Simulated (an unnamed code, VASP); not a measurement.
**One calculation of C, two programs**

Contents of INCAR:

```
SYSTEM = C
PREC = Accurate ; ENCUT = 520
EDIFF = 1E-6 ; ISMEAR = 0
SIGMA = 0.03 ; LREAL = .False.
LASPH = .True. ; NELM = 60
ALGO = Normal ; ISIF = 2
LWAVE = .False. ; LCHARG = .True.
GGA = PE ; IVDW = 12
LELF = .True. ; LVHAR = .True.
NBANDS = 11
```

KPOINTS

```
Automatic mesh
0
Gamma
  16 16 16
  0 0 0
```

File POSCAR:

```
C
1.0
    0.0000000000      2.1341012763      3.3978816909
    1.2327815012      0.0000000000      3.3978816909
    1.2327815012      2.1341012763      0.0000000000
C
2
Direct
    0.1579107009      0.8420892991      0.1579107009
    0.8420892991      0.1579107009      0.8420892991
```

Input for the unnamed code:

```yaml
crystal:
  lattice:
    - [0.0, 2.1341012763, 3.3978816909]
    - [1.2327815012, 0.0, 3.3978816909]
    - [1.2327815012, 2.1341012763, 0.0]
  atoms:
    - { symbol: C, position: [0.1579107009, 0.8420892991, 0.1579107009] }
    - { symbol: C, position: [0.8420892991, 0.1579107009, 0.8420892991] }
basis:
  ecutwfc: 520.0
kpoints:
  mp_grid: { grid: [16, 16, 16] }
hamiltonian:
  xc: pbe
  pseudopotentials: { kind: paw, paw: { folder: soft_1 } }
  dispersion: d3bj
scf:
  occupations: { method: gaussian, width: 0.03 }
output:
  forces: true
  stress: true
  eigenvalues: true
  write_density: true
  write_potential: true
  elf: true
  volumetric_format: npy
```

Alike in both runs: task single point; functional PBE; dispersion D3(BJ); k mesh 16 × 16 × 16; occupations gaussian, width 0.03 eV; no spin polarisation.

```csv
,VASP,unnamed code
version,VASP 6.6.1,unnamed code
potentials or method,"VASP PAW PBE potentials, release 64 (C)","scalar-relativistic, plane waves, PAW"
plane-wave cutoff (eV),520,520
valence electrons in the cell,8,8
```

```tsv
	VASP	unnamed code	unnamed code less VASP
gap on the k mesh at the Fermi level (eV)	none	none	-
pressure (GPa)	3.2	2.8	-0.40
traceless stress, the component that is largest in VASP (GPa)	10.28	9.92	-0.359
rms of the force components (eV/Å)	2.535	2.531	-0.0037
```

Atom by atom the forces differ by 0.004 eV/Å (rms over components). A gap of «none» marks a metal or a gap that the smearing closes.

Time and hardware:

|  | unnamed code | VASP |
| --- | --- | --- |
| wall time | 3.9 s | not given |
| run on | 1 thread | 1 core |
| processor | AMD EPYC 9R45 (Zen 5) | Intel Xeon 6975P-C (Granite Rapids) |
| launch command | `dft run input.yaml --threads 1 --pin off --max-ram 2048MiB --backend cpu --events-out ev --progress --plain --runs-dir out` | `mpirun -np 1 vasp_std > vasp.out` |

Each run was timed once on a host shared with other jobs, which can slow it. A run may also have computed things that aren't shown. The unnamed code was a development build.
